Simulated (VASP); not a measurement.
# Sb (R-3m) in VASP: vibrations by perturbation theory with LDA

Aim: the vibrations by perturbation theory of Sb with LDA.

Everything below comes from runs of VASP 6.6.1. Logs are shortened: lines on timing, memory, paths and dates and some standing lists are left out, and cuts for length are marked.

## 1. The cell of the first run

The structure is trigonal, space group R-3m (No. 166). The conventional cell has a = 4.296 Å, b = 4.296 Å, c = 10.980 Å, α = 90.00°, β = 90.00°, γ = 120.00°. Sb (site symmetry 3m) has 6 Sb at 2.91 to 3.28 Å within 3.8 Å.

## 2. Vibrations by perturbation theory, LDA

INCAR

```
SYSTEM = Sb
ALGO = Normal ; EDIFF = 1E-8
ENCUT = 520 ; IBRION = 8
ISIF = 2 ; ISMEAR = 0
LASPH = .True. ; LCHARG = .False.
LREAL = .False. ; LWAVE = .False.
NBANDS = 12 ; NELM = 100
NSW = 1 ; PREC = Accurate
SIGMA = 0.01
```

KPOINTS

```
k-points
0
Gamma
  10 10 10
  0 0 0
```

POSCAR

```
Sb
1.0
    2.1478327074      1.2400517918      3.6600385741
   -2.1478327074      1.2400517918      3.6600385741
    0.0000000000     -2.4801035836      3.6600385741
Sb
2
Direct
    0.2356015177      0.2356015177      0.2356015177
    0.7643984823      0.7643984823      0.7643984823
```

Potentials or basis: VASP PAW LDA potentials, release 64 (Sb).

On the command line:

```
cat potpaw_LDA.64/Sb/POTCAR > POTCAR
mpirun -np 1 vasp_std > vasp.out
```

OUTCAR:

```text
SYSTEM = Sb
   EDIFF = 1E-8
   ENCUT = 520
   IBRION = 8
   ISIF = 2
   ISMEAR = 0
   LASPH = .True.
   LREAL = .False.
   NELM = 100
   NSW = 1
   PREC = Accurate

 ion  position               nearest neighbor table
   1  0.236  0.236  0.236-   2 2.91   2 2.91   2 2.91   2 3.28   2 3.28   2 3.28
   2  0.764  0.764  0.764-   1 2.91   1 2.91   1 2.91   1 3.28   1 3.28   1 3.28

  LATTYP: Found a trigonal (rhomboedric) cell.
 ALAT       =     4.4211758786
 COS(alpha) =     0.5279855273

  Lattice vectors:

 A1 = (   2.1478327074,   1.2400517918,   3.6600385741)
 A2 = (  -2.1478327074,   1.2400517918,   3.6600385741)
 A3 = (   0.0000000000,  -2.4801035836,   3.6600385741)

Analysis of symmetry for initial positions (statically):
=====================================================================
 Subroutine PRICEL returns:
 Original cell was already a primitive cell.

 Routine SETGRP: Setting up the symmetry group for a
 trigonal (rhombohedral) supercell.

 Subroutine GETGRP returns: Found 12 space group operations
 (whereof 12 operations were pure point group operations)
 out of a pool of 12 trial point group operations.

The static configuration has the point symmetry D_3d.

Analysis of symmetry for dynamics (positions and initial velocities):
=====================================================================
 Subroutine PRICEL returns:
 Original cell was already a primitive cell.

 Routine SETGRP: Setting up the symmetry group for a
 trigonal (rhombohedral) supercell.

 Subroutine GETGRP returns: Found 12 space group operations
 (whereof 12 operations were pure point group operations)
 out of a pool of 12 trial point group operations.

The dynamic configuration has the point symmetry D_3d.

 Subroutine INISYM returns: Found 12 space group operations
 (whereof 12 operations are pure point group operations),
 and found     1 'primitive' translations

----------------------------------------------------------------------------------------

                                     Primitive cell

  volume of cell :      58.4894

  direct lattice vectors                    reciprocal lattice vectors
     2.147832707  1.240051792  3.660038574     0.232792805  0.134402988  0.091073721
    -2.147832707  1.240051792  3.660038574    -0.232792805  0.134402988  0.091073721
     0.000000000 -2.480103584  3.660038574     0.000000000 -0.268805977  0.091073721

  length of vectors
     4.421175879  4.421175879  4.421175879     0.283815214  0.283815214  0.283815214

  position of ions in fractional coordinates (direct lattice)
     0.235601518  0.235601518  0.235601518
     0.764398482  0.764398482  0.764398482

  ion indices of the primitive-cell ions
   primitive index   ion index
                 1           1
                 2           2

----------------------------------------------------------------------------------------

 KPOINTS: k-points

Automatic generation of k-mesh.
 Grid dimensions read from file:
 generate k-points for:   10   10   10

 Generating k-lattice:

  Cartesian coordinates                     Fractional coordinates (reciprocal lattice)
     0.023279280  0.013440299  0.009107372     0.100000000  0.000000000  0.000000000
    -0.023279280  0.013440299  0.009107372     0.000000000  0.100000000  0.000000000
     0.000000000 -0.026880598  0.009107372     0.000000000  0.000000000  0.100000000

  Length of vectors
     0.028381521  0.028381521  0.028381521

  Shift w.r.t. Gamma in fractional coordinates (k-lattice)
     0.000000000  0.000000000  0.000000000

 Subroutine IBZKPT returns following result:
 ===========================================

 Found    116 irreducible k-points:

 Following reciprocal coordinates:
            Coordinates               Weight
  0.000000  0.000000  0.000000      1.000000
  0.100000  0.000000  0.000000      6.000000
  0.200000  0.000000  0.000000      6.000000
  0.300000 -0.000000  0.000000      6.000000
  0.400000  0.000000  0.000000      6.000000
  0.500000  0.000000  0.000000      3.000000
[... 16 lines left out ...]
  0.300000  0.300000  0.000000      6.000000
  0.400000  0.300000  0.000000     12.000000
 [... further k-points ...]
   k-points           NKPTS =    116   k-points in BZ     NKDIM =    116   number of bands    NBANDS=     12
   number of dos      NEDOS =    301   number of ions     NIONS =      2
[... 17 lines left out ...]
   LREAL  =      F    real-space projection
   EDIFFG = 0.1E-06   stopping-criterion for IOM
   NSW    =      1    number of steps for IOM
   IBRION =      8    ionic relax: 0-MD 1-quasi-New 2-CG
   NFREE  =      0    steps in history (QN), initial steepest desc. (CG)
   ISIF   =      2    stress and relaxation
   ISYM   =      2    0-nonsym 1-usesym 2-fastsym
   POTIM  = 0.5000    time-step for ionic-motion
   TEBEG  =    0.0;   TEEND  =   0.0 temperature during run
   PSTRESS=    0.0 pullay stress
   NELECT =      10.0000    total number of electrons
   NUPDOWN=      -1.0000    fix difference up-down
   EMIN   =  10.00;   EMAX   =-10.00  energy-range for DOS
   EFERMI =   0.00;   METHOD = LEGACY
   ISMEAR =     0;   SIGMA  =   0.01  broadening in eV -4-tet -1-fermi 0-gaus
   EFERMI_NEDOS =   21; number of points for ismear=-14 and -15
   IALGO  =     38    algorithm
   IMIX   =      4    mixing-type and parameters
     AMIX     =   0.40;   BMIX     =  1.00
     AMIX_MAG =   1.60;   BMIX_MAG =  1.00
  volume/ion in A,a.u.               =      29.24       197.35
  Fermi-wavevector in a.u.,A,eV,Ry     =   0.908620  1.717043 11.232845  0.825591
  Thomas-Fermi vector in A             =   2.032568
   LORBIT       =      0    0 simple, 1 ext, 2 COOP (PROOUT), +10 PAW based schemes
   GGA     = CA    functional components
   LHFCALC =     F    Hartree Fock is set to
   AEXX    =    0.0000 exact exchange contribution
   IVDW    =     0    specifies the selected vdW correction
   LEPSILON=     F    determine dielectric tensor
   LRPA    =     F    only Hartree local field effects (RPA)
 non-spin polarized calculation
 Gauss-broadening in eV      SIGMA  =   0.01
  energy-cutoff  :      520.00
  volume of cell :       58.49
 maximum number of plane-waves:      1588
 NGX is ok and might be reduce to    36

--------------------------------------- Ionic step        1  -------------------------------------------

 number of electron      10.0000000 magnetization

 Free energy of the ion-electron system (eV)
  ---------------------------------------------------
  ext. energy  EPLUGINS =         0.00000000
  ---------------------------------------------------
  free energy    TOTEN  =        -9.63048404 eV

  energy without entropy =       -9.63045018  energy(sigma->0) =       -9.63046711

 E-fermi :   7.4304     XC(G=0):  -9.8603

 val. band max:        7.4304336705   @ k =   0.4000   0.1000   0.1000
 cond. band min:       7.4649719795   @ k =   0.5000   0.5000   0.5000
 fundamental gap:      0.0345383090
 Fermi energy:         7.4304339042

 k-point     1 :       0.0000    0.0000    0.0000
  band No.  band energies     occupation
      1      -5.3993      2.00000
      2       2.8307      2.00000
      3       5.5197      2.00000
      4       5.6534      2.00000
      5       5.6534      2.00000
      6       9.8126      0.00000
      7      10.3331      0.00000
      8      10.3331      0.00000
      9      12.4599      0.00000
     10      12.4599      0.00000
     11      12.6511      0.00000
     12      14.0351      0.00000
[... 331 lines left out ...]
 k-point    24 :       0.4000    0.3000    0.0000
  band No.  band energies     occupation
      1      -3.6840      2.00000
      2      -0.1499      2.00000
      3       3.0945      2.00000
      4       4.0919      2.00000
      5       4.3299      2.00000
      6       9.6447      0.00000
      7      11.5994      0.00000
      8      11.8276      0.00000
      9      12.1896      0.00000
     10      16.0421      0.00000
     11      16.5076      0.00000
     12      16.8903      0.00000

 [... further k-points ...]

------------------------ aborting loop because EDIFF is reached ----------------------------------------

  FORCE on cell =-STRESS in cart. coord.  units (eV):
  Direction    XX          YY          ZZ          XY          YZ          ZX
  --------------------------------------------------------------------------------------
  -------------------------------------------------------------------------------------
  Total        0.1143355      0.1143355      0.0829579     -0.0000000      0.0000000     -0.0000000
  in kB        3.1319470      3.1319470      2.2724326     -0.0000000      0.0000000     -0.0000000
  external PRESSURE =       2.8454422 kB  Pullay stress =       0.0000000 kB

 VOLUME and BASIS-vectors are now :
 -----------------------------------------------------------------------------
  energy-cutoff  :      520.00
  volume of cell :       58.49
      direct lattice vectors                 reciprocal lattice vectors
     2.147832707  1.240051792  3.660038574     0.232792805  0.134402988  0.091073721
    -2.147832707  1.240051792  3.660038574    -0.232792805  0.134402988  0.091073721
     0.000000000 -2.480103584  3.660038574     0.000000000 -0.268805977  0.091073721

 POSITION                                       TOTAL-FORCE (eV/Angst)
 -----------------------------------------------------------------------------------
      0.00000      0.00000      2.58693         0.000000      0.000000      0.063890
      0.00000      0.00000      8.39318         0.000000      0.000000     -0.063890
 -----------------------------------------------------------------------------------
    total drift:                               -0.000000     -0.000000     -0.000000

  FREE ENERGIE OF THE ION-ELECTRON SYSTEM (eV)
  ---------------------------------------------------
  free  energy   TOTEN  =        -9.6304840361 eV

  energy  without entropy=       -9.6304501796  energy(sigma->0) =       -9.63046711

[... ionic steps 2 to 3 ...]

--------------------------------------- Ionic step        4  -------------------------------------------

------------------------ aborting loop because EDIFF is reached ----------------------------------------

[... ionic steps 5 to 5 ...]

--------------------------------------- Ionic step        6  -------------------------------------------

 Free energy of the ion-electron system (eV)
  ---------------------------------------------------
  ---------------------------------------------------
  free energy    TOTEN  =        -0.02564655 eV

  energy without entropy =       -0.02564655

------------------------ aborting loop because EDIFF is reached ----------------------------------------

 INTERNAL STRAIN TENSOR  FOR ION    1  DIRECTION 3   (eV/Angst):
 -----------------------------------------------------------------------------
    -3.87824  0.00000  0.00000
    -0.00000 -3.87824  0.00000
     0.00000 -0.00000 -6.02707

 INTERNAL STRAIN TENSOR FOR ION    2 for displacements in x,y,z  (eV/Angst):
          X           Y           Z          XY          YZ          ZX
  --------------------------------------------------------------------------------
  x     0.00000     0.00000     0.00000    -3.08706     0.00000     4.38316
  y    -3.08706     3.08706    -0.00000    -0.00000     4.56834    -0.00000
  z     3.87824     3.87824     6.02707     0.00000     0.00000     0.00000

 SECOND DERIVATIVES (NOT SYMMETRIZED)
 ------------------------------------
               1X          1Y          1Z          2X          2Y          2Z
  1X    -2.070074    0.000000    0.000000    2.070074   -0.000000   -0.000000
  1Y    -0.000000   -2.070074    0.000000    0.000000    2.070074    0.000000
  1Z     0.000000    0.000000   -4.898964    0.000000   -0.000000    4.898964
  2X     2.070074   -0.000000   -0.000000   -2.070074    0.000000    0.000000
  2Y     0.000000    2.070074    0.000000   -0.000000   -2.070074    0.000000
  2Z     0.000000   -0.000000    4.898964    0.000000    0.000000   -4.898964

 Eigenvectors and eigenvalues of the dynamical matrix
 ----------------------------------------------------

   1 f  =    4.434895 THz    27.865268 2PiTHz  147.932177 cm-1    18.341244 meV
             X         Y         Z           dx          dy          dz
      0.000000  0.000000  2.586932     0.000000    0.000000   -0.707107
      0.000000  0.000000  8.393184    -0.000000    0.000000    0.707107
[... 21 lines left out ...]
   6 f  =    0.000000 THz     0.000000 2PiTHz    0.000000 cm-1     0.000000 meV
             X         Y         Z           dx          dy          dz
      0.000000  0.000000  2.586932    -0.000000   -0.000000    0.707107
      0.000000  0.000000  8.393184     0.000000    0.000000    0.707107

--------------------------------------------------------------------------------------------------------

 ELASTIC MODULI CONTR FROM IONIC RELAXATION (kBar)
 Direction    XX          YY          ZZ          XY          YZ          ZX
 --------------------------------------------------------------------------------
 XX        -210.2072     42.0062   -130.6984     -0.0000    186.6169      0.0000
 YY          42.0062   -210.2072   -130.6984      0.0000   -186.6169     -0.0000
 ZZ        -130.6984   -130.6984   -203.1149      0.0000      0.0000     -0.0000
 XY          -0.0000      0.0000      0.0000   -126.1067      0.0000    179.0523
 YZ         186.6169   -186.6169      0.0000      0.0000   -276.1619     -0.0000
 ZX           0.0000     -0.0000     -0.0000    179.0523     -0.0000   -254.2269
 --------------------------------------------------------------------------------
```

It took 4.2 min on 1 thread of AMD EPYC 9R45 (Zen 5), shared host; peak memory 0.71 GiB.

Results:

* Highest phonon frequency at Γ: 148 cm⁻¹

Phonon frequencies in cm⁻¹ (negative: imaginary):
```
              q point      frequencies
(0.000, 0.000, 0.000)  0 0 0 96 96 148
```

Caveat: spin-orbit coupling is left out, which moves the levels of the heavy elements.
